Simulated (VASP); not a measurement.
A run of VASP 6.6.1 is set up as follows.

Contents of INCAR:

```
PREC = Accurate
ENCUT = 600
EDIFF = 1E-6
ISMEAR = 0
SIGMA = 0.02
LREAL = False
LASPH = True
NELM = 120
ALGO = Normal
ISIF = 2
LWAVE = False
LCHARG = True
GGA = PE
LELF = True
LVHAR = True
NBANDS = 28
GGA_COMPAT = False
```

File KPOINTS:

```
regular mesh
0
Gamma
  8 8 8
```

The input POSCAR:

```
BaTiO3
1.0
    4.0194531619      0.0000000000      0.0000000000
    0.0000000000      4.0194531619      0.0000000000
    0.0000000000      0.0000000000      4.0194531619
Ba Ti O
1 1 3
Direct
    0.0000000000      0.0000000000      0.0000000000
    0.5000000000      0.5000000000      0.5000000000
    0.5000000000      0.5000000000      0.0000000000
    0.0000000000      0.5000000000      0.5000000000
    0.5000000000      0.0000000000      0.5000000000
```

Potentials or basis: VASP PAW PBE potentials, release 64 (Ba_sv, Ti_sv, O).

Launch:

```bash
$ cat potpaw_PBE.64/Ba_sv/POTCAR potpaw_PBE.64/Ti_sv/POTCAR potpaw_PBE.64/O/POTCAR > POTCAR
$ mpirun -np 1 vasp_std > vasp.out
```

(1) Predict the pressure.

(2) Estimate the band gap on the k mesh.

Answers

(1) 1.5 GPa.

(2) 1.72 eV (least direct gap 1.88 eV).

Caveat: spin-orbit coupling is left out, which moves the levels of the heavy elements.

Time and hardware: the PBE single point behind this (5 atoms in its input) took 72 s on one MPI rank of Intel Xeon 8481C. The host was shared with other jobs.
